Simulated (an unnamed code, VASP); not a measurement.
**One calculation of Mg3CdSe2O2, two programs**

```
Mg Cd Se O
1.0
     3.90000    0.00000    0.00000
     0.00000    3.90000    0.00000
     0.00000    0.00000    9.35000
Mg Cd Se O
3 1 2 2
Direct
  0.50000 0.00000 0.14800
  0.00000 0.50000 0.85200
  0.50000 0.50000 0.50000
  0.00000 0.00000 0.50000
  0.50000 0.00000 0.66000
  0.00000 0.50000 0.34000
  0.00000 0.00000 0.00000
  0.50000 0.50000 0.00000
```

Alike in both runs: task relaxation of cell and atoms; functional PBE; k mesh 3 × 3 × 2; occupations gaussian, width 0.15 eV; no spin polarisation.

|  | VASP | unnamed code |
| --- | --- | --- |
| version | VASP 6.6.1 | unnamed code |
| potentials or method | VASP PAW PBE potentials, release 64 (Mg, Cd, Se, O), cutoff 600 eV | scalar-relativistic, plane waves, PAW |
| valence electrons in the cell | 42 | 94 |

```csv
,VASP,unnamed code,unnamed code less VASP
"gap on the k mesh at the Fermi level, each at its own relaxed structure (eV)",1.07,0.99,-0.078
relaxed volume (Å³/atom),22.81,20.94,-1.863
relaxed cell length with the largest relative difference (Å),10.632,9.786,-0.8459
```

One of these differences is far larger than is usual between the two programs; its cause wasn't traced. VASP's potentials hold 42 valence electrons a cell and the unnamed code's 94, so a difference there can come from the potentials and not from the codes.

The k mesh is coarse, so the values compare programs but aren't converged. Noted on VASP's run: the volume moved by over 15 %.

How long it took:

|  | VASP | unnamed code |
| --- | --- | --- |
| wall time | not given | 55 s |
| run on | 1 core | 1 thread |
| processor | Intel Xeon 6975P-C (Granite Rapids) | Arm Neoverse V2 |
| launch command | `mpirun -np 1 vasp_std > vasp.out` | `dft run input.yaml --threads 1 --pin off --max-ram 2560MiB --backend cpu --events-out ev --progress --plain --runs-dir out` |

Each time is that of a single run on a shared host, so it is rough. The unnamed code's time covers its whole relaxation, of 10 steps. The unnamed code was a development build.
